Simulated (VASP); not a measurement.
Runs of VASP 6.6.1 on Mn3Al. The structure is cubic, space group Fm-3m (No. 225). Conventional cell: a = 5.716 Å, b = 5.716 Å, c = 5.716 Å, α = 90.00°, β = 90.00°, γ = 90.00°. Within 3.3 Å of Mn (site symmetry -43m) lie 4 Al at 2.48 Å and 10 Mn at 2.48 to 2.86 Å. Within 3.3 Å of Mn (site symmetry m-3m) lie 8 Mn at 2.48 Å and 6 Al at 2.86 Å. Al (site symmetry m-3m) has 14 Mn at 2.48 to 2.86 Å within 3.3 Å. 

| fixed moment (μB) | pressure (GPa) | moment (μB) |
| --- | --- | --- |
| 2.9 | -14.1 | 2.90 |
| 5.8 | (b) | 5.80 |
| 11.5 | (a) | 11.50 |
| 14.4 | 78.2 | 14.40 |
| 8.6 | 14.9 | 8.60 |

Alike in all rows: task single point; level LDA; potentials or basis VASP PAW LDA potentials, release 64 (Mn_pv, Al); spin collinear, ferromagnetic start; cell as given; k mesh 6 × 6 × 6; cutoff (eV) 500; smearing fermi-dirac 0.1 eV.

**Question.** Estimate the missing entries.

**Answer.** (a) 40.9; (b) -2.0.

Caveats: the total moment is fixed, so each spin has its own Fermi level and the state may be an excited one; the cell stands under pressure (at least some runs); the cell stands under tension (at least some runs).

Cost: 5 timed runs behind this (LDA single point; inputs of 4 atoms) needed 61 to 77 s of wall time each (median 72 s), on one MPI rank of AMD EPYC 7R43 (Zen 3). Launch command: `mpirun -np 1 vasp_std > vasp.out`. The hosts were shared, so the times are rough.
